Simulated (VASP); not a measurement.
Set up this calculation in VASP 6.6.1, as the native input.

| Item | Value |
| --- | --- |
| Task | single point |
| Functional | PBE |
| Potentials or basis | VASP PAW PBE potentials, release 64 (Nb_sv, P) |
| Cutoff | 520 eV |
| k mesh | 10 × 10 × 4 |
| Occupations | gaussian, width 0.1 eV |
| Spin | no spin polarisation |
| Dipole correction | no |
| Further INCAR settings | ALGO = Normal; EDIFF = 1e-07; NBANDS = 46 |

The structure of NbP lies in POSCAR:

```
NbP
1.0
    3.4139877823      0.0000000000      0.0000000000
    0.0000000000      3.4139877823      0.0000000000
    0.0000000000      0.0000000000     11.2298133228
Nb P
4 4
Direct
    0.5000000000      0.5000000000      0.0007964994
    0.0000000000      0.5000000000      0.7507964994
    0.0000000000      0.0000000000      0.5007964994
    0.5000000000      0.0000000000      0.2507964994
    0.0000000000      0.0000000000      0.0818320756
    0.5000000000      0.0000000000      0.8318320756
    0.5000000000      0.5000000000      0.5818320756
    0.0000000000      0.5000000000      0.3318320756
```

This cell differs from its parent crystal: biaxial strain in the a-b plane: +2.0 %, then relaxed in part.

The input as run:

INCAR

```
ALGO = Normal ; EDIFF = 1E-7
ENCUT = 520 ; GGA = PE
ISIF = 2 ; ISMEAR = 0
LASPH = T ; LCHARG = F
LREAL = F ; LWAVE = F
NBANDS = 46 ; NELM = 60
PREC = Accurate ; SIGMA = 0.1
```

KPOINTS

```
k-points
0
Gamma
  10 10 4
```

Potentials or basis: VASP PAW PBE potentials, release 64 (Nb_sv, P).

Command:

```sh
$ cat potpaw_PBE.64/Nb_sv/POTCAR potpaw_PBE.64/P/POTCAR > POTCAR
$ mpirun -np 1 vasp_std > vasp.out
```

Results of the run:

The pressure is -5.0 GPa and the largest force is 0.004 eV/Å. The band gap on the k mesh is 0.03 eV.

Caveat: the cell differs from its parent crystal (biaxial strain in the a-b plane: +2.0 %, then relaxed in part); the stress differs along the axes, from -7 to -0 GPa; the smearing spreads over this small gap.

It took 4.8 min on 1 thread of Intel(R) Xeon(R) 6975P-C (Granite Rapids), on a shared host, peak memory 0.42 GiB.
